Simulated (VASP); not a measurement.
The system is BaTiO3.

```
Ba Ti O
1.0
    -2.82767   -1.63255   -2.31773
     2.82767   -4.89766    0.00000
    -2.82767   -1.63255    4.63546
Ba Ti O
2 2 6
Direct
  0.01575 0.99511 0.97326
  0.98425 0.50489 0.52674
  0.50386 0.98954 0.50362
  0.46814 0.51046 0.02438
  0.53055 0.23162 0.73316
  0.48625 0.75828 0.23994
  0.47922 0.75734 0.73348
  0.53758 0.25276 0.23962
  0.99089 0.02893 0.47950
  0.04611 0.47107 0.00370
```

Base run:

- Program: VASP 6.6.1
- Functional: r2SCAN
- Potentials or basis: VASP PAW PBE potentials, release 64 (Ba_sv, Ti_sv, O)
- Cutoff: 660 eV
- k mesh: 7 × 5 × 5
- Occupations: fermi-dirac, width 0.05 eV
- Spin: no spin polarisation
- Hubbard terms: Ti d U = 5.0 eV

Its results: band gap on the k mesh 3.24 eV (least direct gap 3.29 eV); pressure 12.2 GPa; largest force 4.754 eV/Å.

**Question.** The run is repeated on the same cell with these changes: functional from r2SCAN to LDA; potentials or basis from VASP PAW PBE potentials, release 64 (Ba_sv, Ti_sv, O) to VASP PAW LDA potentials, release 64 (Ba_sv, Ti_sv, O); cutoff from 660 eV to 600 eV. What comes out?

**Answer.** Band gap on the k mesh 2.68 eV (least direct gap 2.75 eV); pressure 4.2 GPa; largest force 4.380 eV/Å.

Caveats: the cell stands under pressure; spin-orbit coupling is left out, which moves the levels of the heavy elements; the PAW data sets were made with another functional, which shifts forces and pressure a little (at least some runs); forces of over 1 eV/Å act on the atoms, so gaps and moduli don't describe the material at rest (at least some runs).

A k mesh can miss the band edges.

Wall times with 10 atoms in the input: LDA+U single point, 3.2 min on 4 MPI ranks of Intel Xeon Platinum 8375C (Ice Lake); r2SCAN+U single point, 6.1 min on 4 MPI ranks of Intel Xeon 6975P-C (Granite Rapids). Launch command: `mpirun -np 4 vasp_std > vasp.out`. This isn't a like-for-like benchmark. The hosts were shared with other jobs, which can slow a run.
